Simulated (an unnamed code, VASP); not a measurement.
ZrS4: VASP beside the unnamed code

INCAR

```
PREC = Accurate
ENCUT = 500
EDIFF = 1E-7
ISMEAR = 0
SIGMA = 0.1
LREAL = F
LASPH = T
NELM = 120
ALGO = Normal
ISIF = 3
LWAVE = F
LCHARG = F
GGA = PS
IBRION = 2
NSW = 45
EDIFFG = -0.04
ISYM = 0
GGA_COMPAT = F
NELMIN = 4
```

The input KPOINTS:

```
regular mesh
0
Gamma
  3 3 2
```

File POSCAR:

```
ZrS4
1.0
    5.1299441088      3.7343188868     -0.3266982994
    5.0746561302     -3.6580967543      0.2125154871
    1.2730858838      0.6838717837     -9.4175785799
Zr S
3 12
Direct
    0.0745277601      0.1951527694      0.4207069982
    0.5295351228      0.1666442211      0.6277713885
    0.9953728819      0.7009123784      0.6599149147
    0.7632190483      0.0874191019      0.8212976969
    0.1802369172      0.6318001853      0.8923026564
    0.0390652479      0.1210983675      0.1539076849
    0.7781040131      0.4492993499      0.0870181359
    0.2830177067      0.9310598238      0.5782326989
    0.7523207644      0.4642040402      0.5676611064
    0.8340809951      0.9189882686      0.4515886673
    0.3074629077      0.4441710592      0.4673505196
    0.2857310303      0.2451425434      0.1737136494
    0.9201022640      0.6711094712      0.1102155775
    0.6020509502      0.8469943577      0.8208612616
    0.1332822136      0.3549968402      0.8167512465
```

Input for the unnamed code:

```yaml
crystal:
  lattice:
    - [5.1299441088, 3.7343188868, -0.3266982994]
    - [5.0746561302, -3.6580967543, 0.2125154871]
    - [1.2730858838, 0.6838717837, -9.4175785799]
  atoms:
    - { symbol: Zr, position: [0.0745277601, 0.1951527694, 0.4207069982] }
    - { symbol: Zr, position: [0.5295351228, 0.1666442211, 0.6277713885] }
    - { symbol: Zr, position: [0.9953728819, 0.7009123784, 0.6599149147] }
    - { symbol: S, position: [0.7632190483, 0.0874191019, 0.8212976969] }
    - { symbol: S, position: [0.1802369172, 0.6318001853, 0.8923026564] }
    - { symbol: S, position: [0.0390652479, 0.1210983675, 0.1539076849] }
    - { symbol: S, position: [0.7781040131, 0.4492993499, 0.0870181359] }
    - { symbol: S, position: [0.2830177067, 0.9310598238, 0.5782326989] }
    - { symbol: S, position: [0.7523207644, 0.4642040402, 0.5676611064] }
    - { symbol: S, position: [0.8340809951, 0.9189882686, 0.4515886673] }
    - { symbol: S, position: [0.3074629077, 0.4441710592, 0.4673505196] }
    - { symbol: S, position: [0.2857310303, 0.2451425434, 0.1737136494] }
    - { symbol: S, position: [0.920102264, 0.6711094712, 0.1102155775] }
    - { symbol: S, position: [0.6020509502, 0.8469943577, 0.8208612616] }
    - { symbol: S, position: [0.1332822136, 0.3549968402, 0.8167512465] }
  symmetry: { detect: false }
basis:
  ecutwfc: 420
kpoints:
  mp_grid: { grid: [3, 3, 2] }
hamiltonian:
  xc: pbesol
scf:
  occupations: { method: gaussian, width: 0.1 }
  lower_state_search: "off"
output:
  forces: true
  stress: true
  eigenvalues: true
relax:
  adjacent_minimum: "off"
  f_tol: 0.04
  max_steps: 25
  cell: { stress_tol: 0.3 }
```

Alike in both runs: task relaxation of cell and atoms; functional PBEsol; k mesh 3 × 3 × 2; occupations gaussian, width 0.1 eV; no spin polarisation.

|  | VASP | unnamed code |
| --- | --- | --- |
| version | VASP 6.6.1 | unnamed code |
| potentials or method | VASP PAW PBE potentials, release 64 (Zr_sv, S), cutoff 500 eV | scalar-relativistic, plane waves, PAW |
| valence electrons in the cell | 108 | 108 |

|  | VASP | unnamed code | unnamed code less VASP |
| --- | --- | --- | --- |
| gap on the k mesh at the Fermi level, each at its own relaxed structure (eV) | 1.07 | 1.09 | +0.019 |
| relaxed volume (Å³/atom) | 23.55 | 23.60 | +0.049 |
| relaxed cell length with the largest relative difference (Å) | 9.546 | 9.568 | +0.0220 |

VASP's potentials were made for PBE, not for PBEsol.

Cost of the runs:

- unnamed code: 16 s of wall time on 4 threads of an Intel Xeon Platinum 8488C (Sapphire Rapids), started by `dft run input.yaml --threads 4 --pin off --max-ram 9216MiB --backend cpu --events-out ev --progress --plain --runs-dir out`.

Each time is that of a single run on a shared host, so it is rough. The unnamed code's time covers its whole relaxation, of 4 steps. The unnamed code was a development build.
